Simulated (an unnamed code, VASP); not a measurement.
## Two plane-wave programs on Al2InN3

File POSCAR:

```
Al2InN3
1.0
    3.2266880296      0.0000000000      0.0000000000
   -1.6133440148      2.7943938038      0.0000000000
    0.0000000000      0.0000000000      8.0238727385
Al In N
2 1 3
Direct
    0.0000000000      0.0000000000     -0.0100934918
    0.6666666667      0.3333333333      0.6798428379
    0.3333333333      0.6666666667      0.3364989805
    0.6666666667      0.3333333333      0.9149471461
    0.3333333333      0.6666666667      0.6078091101
    0.0000000000      0.0000000000      0.2209954173
```

File INCAR.step1:

```
SYSTEM = Al2InN3
PREC = Accurate ; ENCUT = 520
EDIFF = 1E-5 ; ISMEAR = 0
SIGMA = 0.01 ; LREAL = .False.
LASPH = .True. ; NELM = 80
ALGO = Normal ; ISIF = 2
LWAVE = .True. ; LCHARG = .False.
GGA = PE ; NBANDS = 26
```

INCAR.step2

```
SYSTEM = Al2InN3
PREC = Accurate ; ENCUT = 520
EDIFF = 1E-6 ; ISMEAR = 0
SIGMA = 0.01 ; LREAL = .False.
LASPH = .True. ; NELM = 80
ALGO = Normal ; ISIF = 2
LWAVE = .False. ; LCHARG = .False.
GGA = PE ; LHFCALC = .True.
AEXX = 0.25 ; PRECFOCK = Fast
ISTART = 1 ; NBANDS = 26
```

The input KPOINTS:

```
Automatic mesh
0
Gamma
  6 6 2
  0 0 0
```

Input for the unnamed code:

```yaml
crystal:
  lattice:
    - [3.2266880296, 0.0, 0.0]
    - [-1.6133440148, 2.7943938038, 0.0]
    - [0.0, 0.0, 8.0238727385]
  atoms:
    - { symbol: Al, position: [0.0, 0.0, -0.0100934918] }
    - { symbol: Al, position: [0.6666666667, 0.3333333333, 0.6798428379] }
    - { symbol: In, position: [0.3333333333, 0.6666666667, 0.3364989805] }
    - { symbol: "N", position: [0.6666666667, 0.3333333333, 0.9149471461] }
    - { symbol: "N", position: [0.3333333333, 0.6666666667, 0.6078091101] }
    - { symbol: "N", position: [0.0, 0.0, 0.2209954173] }
kpoints:
  mp_grid: { grid: [6, 6, 2] }
  band_path:
    path:
      - [0.0, 0.0, 0.0]
      - [0.5, 0.0, 0.0]
      - [0.3333333333, 0.3333333333, 0.0]
      - [0.0, 0.0, 0.5]
      - [0.5, 0.0, 0.5]
      - [0.3333333333, 0.3333333333, 0.5]
    npoints: 1
hamiltonian:
  xc: pbe0
scf:
  occupations: { method: fixed }
  n_extra_bands: 5
output:
  forces: true
  stress: true
  eigenvalues: true
```

Alike in both runs: task single point; functional PBE0; k mesh 6 × 6 × 2; no spin polarisation.

|  | VASP | unnamed code |
| --- | --- | --- |
| version | VASP 6.6.1 | unnamed code |
| potentials or method | VASP PAW PBE potentials, release 64 (Al, In_d, N) | plane waves, PAW |
| plane-wave cutoff (eV) | 520 | 420 |
| occupations | gaussian, width 0.01 eV | fixed |
| valence electrons in the cell | 34 | 34 |

The unnamed code gave:

- gap on the k mesh at the Fermi level (eV): 3.03
- pressure (GPa): -1.1
- traceless stress, the component that is largest in VASP (GPa): -0.43
- rms of the force components (eV/Å): 0.071

Question: What did VASP give for the same quantities?

Answer: gap on the k mesh at the Fermi level (eV): 3.03; pressure (GPa): -1.1; traceless stress, the component that is largest in VASP (GPa): -0.45; rms of the force components (eV/Å): 0.068.

Atom by atom the forces differ by 0.008 eV/Å (rms over components). The unnamed code's warnings: stress exchange threshold loose, stress scf threshold loose.

Run times:

|  | unnamed code | VASP |
| --- | --- | --- |
| wall time | 51 s | not given |
| run on | 4 threads | 1 core |
| processor | Arm Neoverse V1 | Intel Xeon Platinum 8259CL (Skylake/Cascade Lake) |
| launch command | `dft run input.yaml --threads 4 --pin off --max-ram 6451MiB --backend cpu --events-out ev --progress --plain --runs-dir out` | `mpirun -np 1 vasp_std > vasp.out` |

Each run was timed once on a shared host, so it is rough. A run may also have computed things that aren't shown. The unnamed code was a development build.
